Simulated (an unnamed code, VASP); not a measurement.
# Pd: VASP beside the unnamed code

```xyz
1
Lattice="0.0000 1.9226 1.9226 1.9226 0.0000 1.9226 1.9226 1.9226 0.0000" Properties=species:S:1:pos:R:3 pbc="T T T"
Pd    0.0000    0.0000    0.0000
```

Alike in both runs: functional LDA; k mesh 8 × 8 × 8; occupations gaussian, width 0.1 eV; no spin polarisation.

The unnamed code relaxed the structure, and its values are those at the end. VASP's run is a single point on that final structure, the one shown.

|  | VASP | unnamed code |
| --- | --- | --- |
| version | VASP 6.6.1 | unnamed code |
| potentials or method | VASP PAW LDA potentials, release 64 (Pd), cutoff 520 eV | scalar-relativistic, plane waves, PAW |
| valence electrons in the cell | 10 | 18 |

```tsv
	VASP	unnamed code	unnamed code less VASP
gap on the k mesh at the Fermi level (eV)	none	none	-
pressure (GPa)	0.3	-0.1	-0.38
```

LDA's correlation is that of Perdew and Zunger in VASP and of Perdew and Wang (1992) in the unnamed code. A gap of «none» marks a metal or a gap that the smearing closes. VASP's potentials hold 10 valence electrons a cell and the unnamed code's 18, so a difference there can come from the potentials and not from the codes.

Time and hardware:

- unnamed code: 0.6 s of wall time on 4 threads of an Intel Xeon 6975P-C (Granite Rapids), started by `dft run input.yaml --threads 4 --pin off --max-ram 10240MiB --backend cpu --events-out ev --progress --plain --runs-dir out`.

Each time is that of a single run on a host shared with other jobs, which can slow it. The unnamed code's time covers its whole relaxation, of 5 steps. The unnamed code was a development build.
